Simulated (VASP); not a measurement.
# CuO (Cccm) in VASP: single point with PBE

Aim: the single point of CuO with PBE.

Program: VASP 6.6.1. These are calculated values, not measurements. Logs are shortened: lines on timing, memory, paths and dates and some standing lists are left out, and cuts for length are marked.

## Step 1: The cell of the first run

It takes space group Cccm (No. 66, orthorhombic). Conventional cell: a = 4.165 Å, b = 4.176 Å, c = 5.150 Å, α = 90.00°, β = 90.00°, γ = 90.00°. Cu (site symmetry 2/m) has 4 O at 1.96 Å within 2.6 Å. Within 2.6 Å of Cu (site symmetry 2/m) lie 4 O at 1.96 Å. Within 2.6 Å of O (site symmetry 222) lie 4 Cu at 1.96 Å and 2 O at 2.58 Å.

## Step 2: Single point, PBE

Input file INCAR:

```
ALGO = Normal
EDIFF = 1E-6
ENCUT = 820
GGA = PE
GGA_COMPAT = F
ISIF = 2
ISMEAR = 0
LASPH = T
LCHARG = F
LREAL = F
LWAVE = F
NBANDS = 60
NELM = 120
PREC = Accurate
SIGMA = 0.2
```

Input file KPOINTS:

```
k-points
0
Gamma
  8 4 4
```

Input file POSCAR:

```
CuO
1.0
    2.0823240170      2.0882022961      0.0000000000
    0.0000000000      0.0000000000      5.1504998294
    4.1646480340     -4.1764045921      0.0000000000
Cu O
4 4
Direct
    0.5000000000      0.5000000000      1.0000000000
    0.5000000000      0.5000000000      0.5000000000
    1.0000000000      0.0000000000      0.2500000000
    1.0000000000      0.0000000000      0.7500000000
    0.5000000000      0.7500000000      0.2500000000
    0.5000000000      0.7500000000      0.7500000000
    0.5000000000      0.2500000000      0.2500000000
    0.5000000000      0.2500000000      0.7500000000
```

Potentials or basis: VASP PAW PBE potentials, release 64 (Cu_sv_GW, O).

Launch:

```bash
$ cat potpaw_PBE.64/Cu_sv_GW/POTCAR potpaw_PBE.64/O/POTCAR > POTCAR
$ mpirun -np 1 vasp_std > vasp.out
```

OUTCAR:

```text
EDIFF = 1E-6
   ENCUT = 820
   GGA = PE
   ISIF = 2
   ISMEAR = 0
   LASPH = T
   LREAL = F
   NELM = 120
   PREC = Accurate

 ion  position               nearest neighbor table
   1  0.500  0.500  0.000-   5 1.96   6 1.96   7 1.96   8 1.96
   2  0.500  0.500  0.500-   5 1.96   6 1.96   7 1.96   8 1.96
   3  0.000  0.000  0.250-   5 1.96   7 1.96   5 1.96   7 1.96
   4  0.000  0.000  0.750-   6 1.96   8 1.96   6 1.96   8 1.96
   5  0.500  0.750  0.250-   1 1.96   2 1.96   3 1.96   3 1.96
   6  0.500  0.750  0.750-   1 1.96   2 1.96   4 1.96   4 1.96
   7  0.500  0.250  0.250-   1 1.96   2 1.96   3 1.96   3 1.96
   8  0.500  0.250  0.750-   1 1.96   2 1.96   4 1.96   4 1.96

  LATTYP: Found a simple monoclinic cell.
 ALAT       =     2.9490103664
 B/A-ratio  =     1.7465180482
 C/A-ratio  =     2.0000000000
 COS(beta)  =    -0.0028189571

  Lattice vectors:

 A1 = (   2.0823240170,   2.0882022961,   0.0000000000)
 A2 = (   0.0000000000,   0.0000000000,   5.1504998294)
 A3 = (   4.1646480340,  -4.1764045921,   0.0000000000)

Analysis of symmetry for initial positions (statically):
=====================================================================
 Subroutine PRICEL returns following result:

  LATTYP: Found a base centered orthorhombic cell.
 ALAT       =     4.1646480340
 B/A-ratio  =     1.0028229416
 C/A-ratio  =     1.2367191146

  Lattice vectors:

 A1 = (   2.0823240170,  -2.0882022960,   0.0000000000)
 A2 = (   2.0823240170,   2.0882022961,   0.0000000000)
 A3 = (   0.0000000000,   0.0000000000,   5.1504998294)

   2 primitive cells build up your supercell.

 Routine SETGRP: Setting up the symmetry group for a
 simple monoclinic supercell.

 Subroutine GETGRP returns: Found  4 space group operations
 (whereof  4 operations were pure point group operations)
 out of a pool of  4 trial point group operations.

The static configuration has the point symmetry C_2h.

Analysis of symmetry for dynamics (positions and initial velocities):
=====================================================================
 Subroutine PRICEL returns following result:

  LATTYP: Found a base centered orthorhombic cell.
 ALAT       =     4.1646480340
 B/A-ratio  =     1.0028229416
 C/A-ratio  =     1.2367191146

  Lattice vectors:

 A1 = (   2.0823240170,  -2.0882022960,   0.0000000000)
 A2 = (   2.0823240170,   2.0882022961,   0.0000000000)
 A3 = (   0.0000000000,   0.0000000000,   5.1504998294)

   2 primitive cells build up your supercell.

 Routine SETGRP: Setting up the symmetry group for a
 simple monoclinic supercell.

 Subroutine GETGRP returns: Found  4 space group operations
 (whereof  4 operations were pure point group operations)
 out of a pool of  4 trial point group operations.

The dynamic configuration has the point symmetry C_2h.

 Subroutine INISYM returns: Found  4 space group operations
 (whereof  4 operations are pure point group operations),
 and found     2 'primitive' translations

----------------------------------------------------------------------------------------

                                     Primitive cell

  volume of cell :      44.7920

  direct lattice vectors                    reciprocal lattice vectors
     2.082324017 -2.088202296  0.000000000     0.240116330 -0.239440403  0.000000000
     2.082324017  2.088202296  0.000000000     0.240116330  0.239440403  0.000000000
     0.000000000  0.000000000  5.150499829     0.000000000  0.000000000  0.194155914

  length of vectors
     2.949010366  2.949010366  5.150499829     0.339098155  0.339098155  0.194155914

  position of ions in fractional coordinates (direct lattice)
     0.000000000  0.500000000  0.500000000
     0.500000000  1.000000000  0.000000000
     0.500000000  0.500000000  0.750000000
     0.500000000  0.500000000  0.250000000

  ion indices of the primitive-cell ions
   primitive index   ion index
                 1           1
                 2           3
                 3           5
                 4           7

----------------------------------------------------------------------------------------

 KPOINTS: k-points

Automatic generation of k-mesh.
 Grid dimensions read from file:
 generate k-points for:    8    4    4

 Generating k-lattice:

  Cartesian coordinates                     Fractional coordinates (reciprocal lattice)
     0.030014541  0.029930050  0.000000000     0.125000000  0.000000000  0.000000000
     0.000000000  0.000000000  0.048538978     0.000000000  0.250000000  0.000000000
     0.030014541 -0.029930050  0.000000000     0.000000000  0.000000000  0.250000000

  Length of vectors
     0.042387269  0.048538978  0.042387269

  Shift w.r.t. Gamma in fractional coordinates (k-lattice)
     0.000000000  0.000000000  0.000000000

 -----------------------------------------------------------------------------
|                                                                             |
|           W    W    AA    RRRRR   N    N  II  N    N   GGGG   !!!           |
|           W    W   A  A   R    R  NN   N  II  NN   N  G    G  !!!           |
|           W    W  A    A  R    R  N N  N  II  N N  N  G       !!!           |
|           W WW W  AAAAAA  RRRRR   N  N N  II  N  N N  G  GGG   !            |
|           WW  WW  A    A  R   R   N   NN  II  N   NN  G    G                |
|           W    W  A    A  R    R  N    N  II  N    N   GGGG   !!!           |
|                                                                             |
|     Your reciprocal lattice and k-lattice belong to different lattice       |
|     classes:                                                                |
|                                                                             |
|        The reciprocal lattice is simple monoclinic,                         |
|        whereas your k-lattice is base centered orthorhombic.                |
|                                                                             |
|     Results are often still useful ...                                      |
|                                                                             |
 -----------------------------------------------------------------------------

 Subroutine IBZKPT returns following result:
 ===========================================

 Found     54 irreducible k-points:

 Following reciprocal coordinates:
            Coordinates               Weight
  0.000000  0.000000  0.000000      1.000000
  0.125000  0.000000  0.000000      2.000000
  0.250000  0.000000  0.000000      2.000000
  0.375000  0.000000 -0.000000      2.000000
  0.500000  0.000000  0.000000      1.000000
  0.000000  0.250000  0.000000      2.000000
[... 16 lines left out ...]
 -0.125000  0.000000  0.250000      2.000000
  0.000000  0.250000  0.250000      4.000000
 [... further k-points ...]
   k-points           NKPTS =     54   k-points in BZ     NKDIM =     54   number of bands    NBANDS=     60
   number of dos      NEDOS =    301   number of ions     NIONS =      8
   total plane-waves  NPLWV =  75264
   dimension x,y,z NGX =    28 NGY =   48 NGZ =   56
   dimension x,y,z NGXF=    56 NGYF=   96 NGZF=  112
   ions per type =               4   4
   NGX,Y,Z   is equivalent  to a cutoff of  15.78, 15.49, 15.78 a.u.
   NGXF,Y,Z  is equivalent  to a cutoff of  31.57, 30.99, 31.57 a.u.
 SYSTEM =  unknown system
   PREC   = accura    normal or accurate (medium, high low for compatibility)
   ISTART =      0    job   : 0-new  1-cont  2-samecut
   ICHARG =      2    charge: 1-file 2-atom 10-const
   ISPIN  =      1    spin polarized calculation?
   LNONCOLLINEAR =      F non collinear calculations
   LSORBIT =      F    spin-orbit coupling
   LASPH  =      T    aspherical Exc in radial PAW
   ENCUT  =  820.0 eV  60.27 Ry    7.76 a.u.   6.89 12.03 13.77*2*pi/ulx,y,z
   NELM   =    120;   NELMIN=  2; NELMDL= -5     # of ELM steps
   EDIFF  = 0.1E-05   stopping-criterion for ELM
   LREAL  =      F    real-space projection
   EDIFFG = 0.1E-04   stopping-criterion for IOM
   NSW    =      0    number of steps for IOM
   IBRION =     -1    ionic relax: 0-MD 1-quasi-New 2-CG
   NFREE  =      0    steps in history (QN), initial steepest desc. (CG)
   ISIF   =      2    stress and relaxation
   ISYM   =      2    0-nonsym 1-usesym 2-fastsym
   POTIM  = 0.5000    time-step for ionic-motion
   TEBEG  =    0.0;   TEEND  =   0.0 temperature during run
   PSTRESS=    0.0 pullay stress
   NELECT =     100.0000    total number of electrons
   NUPDOWN=      -1.0000    fix difference up-down
   EMIN   =  10.00;   EMAX   =-10.00  energy-range for DOS
   EFERMI =   0.00;   METHOD = LEGACY
   ISMEAR =     0;   SIGMA  =   0.20  broadening in eV -4-tet -1-fermi 0-gaus
   EFERMI_NEDOS =   21; number of points for ismear=-14 and -15
   IALGO  =     38    algorithm
   IMIX   =      4    mixing-type and parameters
     AMIX     =   0.40;   BMIX     =  1.00
     AMIX_MAG =   1.60;   BMIX_MAG =  1.00
  volume/ion in A,a.u.               =      11.20        75.57
  Fermi-wavevector in a.u.,A,eV,Ry     =   1.698236  3.209201 39.239284  2.884006
  Thomas-Fermi vector in A             =   2.778772
   LORBIT       =      0    0 simple, 1 ext, 2 COOP (PROOUT), +10 PAW based schemes
   GGA     = PE    functional components
   LHFCALC =     F    Hartree Fock is set to
   AEXX    =    0.0000 exact exchange contribution
   IVDW    =     0    specifies the selected vdW correction
   LEPSILON=     F    determine dielectric tensor
   LRPA    =     F    only Hartree local field effects (RPA)
 non-spin polarized calculation
 Gauss-broadening in eV      SIGMA  =   0.20
  energy-cutoff  :      820.00
  volume of cell :       89.58
 maximum number of plane-waves:      4807
   NGX = 13   NGY = 25   NGZ = 27

 number of electron     100.0000000 magnetization

 number of electron      99.9999944 magnetization

 Free energy of the ion-electron system (eV)
  ---------------------------------------------------
  ext. energy  EPLUGINS =         0.00000000
  ---------------------------------------------------
  free energy    TOTEN  =       -39.86727322 eV

  energy without entropy =      -39.79331194  energy(sigma->0) =      -39.83029258

 E-fermi :   4.8220     XC(G=0): -11.5947

 val. band max:        4.8211873077   @ k =  -0.1250   0.2500   0.2500
 cond. band min:       4.8486540825   @ k =   0.2500   0.5000   0.2500
 fundamental gap:      0.0274667749
 Fermi energy:         4.8219927389

 k-point     1 :       0.0000    0.0000    0.0000
  band No.  band energies     occupation
      1    -107.9084      2.00000
      2    -107.9079      2.00000
      3    -107.9075      2.00000
      4    -107.9075      2.00000
      5     -65.4082      2.00000
      6     -65.3974      2.00000
[... 52 lines left out ...]
     59      15.6579      0.00000
     60      16.8010      0.00000

 k-point     2 :       0.1250    0.0000    0.0000
  band No.  band energies     occupation
      1    -107.9083      2.00000
      2    -107.9079      2.00000
      3    -107.9075      2.00000
      4    -107.9075      2.00000
      5     -65.4083      2.00000
      6     -65.3990      2.00000
[... 52 lines left out ...]
     59      15.6342      0.00000
     60      16.6648      0.00000

 k-point     3 :       0.2500    0.0000    0.0000
  band No.  band energies     occupation
      1    -107.9080      2.00000
      2    -107.9076      2.00000
      3    -107.9074      2.00000
      4    -107.9074      2.00000
      5     -65.4081      2.00000
      6     -65.4027      2.00000
[... 1312 lines left out ...]
     59      14.5692      0.00000
     60      16.8530      0.00000

 k-point    24 :       0.0000    0.2500    0.2500
  band No.  band energies     occupation
      1    -107.9083      2.00000
      2    -107.9079      2.00000
      3    -107.9077      2.00000
      4    -107.9076      2.00000
      5     -65.4067      2.00000
      6     -65.3989      2.00000
[... 52 lines left out ...]
     59      14.3709      0.00000
     60      16.6583      0.00000

 [... further k-points ...]

------------------------ aborting loop because EDIFF is reached ----------------------------------------

  FORCE on cell =-STRESS in cart. coord.  units (eV):
  Direction    XX          YY          ZZ          XY          YZ          ZX
  --------------------------------------------------------------------------------------
  -------------------------------------------------------------------------------------
  Total       -0.4964972     -0.5206809     -0.3617643      0.0025739      0.0000000      0.0000000
  in kB       -8.8796759     -9.3121929     -6.4700269      0.0460335      0.0000000      0.0000000
  external PRESSURE =      -8.2206319 kB  Pullay stress =       0.0000000 kB

 VOLUME and BASIS-vectors are now :
 -----------------------------------------------------------------------------
  energy-cutoff  :      820.00
  volume of cell :       89.58
      direct lattice vectors                 reciprocal lattice vectors
     2.082324017  2.088202296  0.000000000     0.240116330  0.239440403  0.000000000
     0.000000000  0.000000000  5.150499829     0.000000000  0.000000000  0.194155914
     4.164648034 -4.176404592  0.000000000     0.120058165 -0.119720202  0.000000000

 POSITION                                       TOTAL-FORCE (eV/Angst)
 -----------------------------------------------------------------------------------
      1.04116      1.04410      2.57525        -0.000000      0.000000      0.000000
      3.12349     -1.04410      2.57525         0.000000     -0.000000      0.000000
      1.04116     -1.04410      0.00000         0.000000     -0.000000      0.000000
      3.12349     -3.13230      0.00000         0.000000     -0.000000      0.000000
      2.08232      0.00000      3.86287        -0.000000     -0.000000     -0.001091
      4.16465     -2.08820      3.86287         0.000000     -0.000000     -0.001091
      2.08232      0.00000      1.28762        -0.000000     -0.000000      0.001091
      4.16465     -2.08820      1.28762        -0.000000     -0.000000      0.001091
 -----------------------------------------------------------------------------------
    total drift:                                0.000000     -0.000000      0.000000

  FREE ENERGIE OF THE ION-ELECTRON SYSTEM (eV)
  ---------------------------------------------------
  free  energy   TOTEN  =       -39.8672732222 eV

  energy  without entropy=      -39.7933119389  energy(sigma->0) =      -39.83029258
```

It took 10 min on 1 thread of Intel Xeon Platinum 8488C (Sapphire Rapids), shared host; peak memory 0.58 GiB.

What came out:

```
Free energy            : -39.8673 eV
Pressure               : -0.8 GPa
Band gap on the k mesh : zero (bands 50 and 51 overlap by 0.92 eV)
```

Stress tensor (GPa, compression positive):
```
-0.89  0.00  0.00
 0.00 -0.93  0.00
 0.00  0.00 -0.65
```

Caveat: semilocal functionals often make such compounds metallic where correlation or magnetic order opens a gap, which also shifts bond lengths. With open d or f shells a metallic result of PBE can be an artefact of self-interaction; +U or a hybrid may open a gap.

The gap in the log of VASP goes by the Fermi energy; the results here count the filled bands.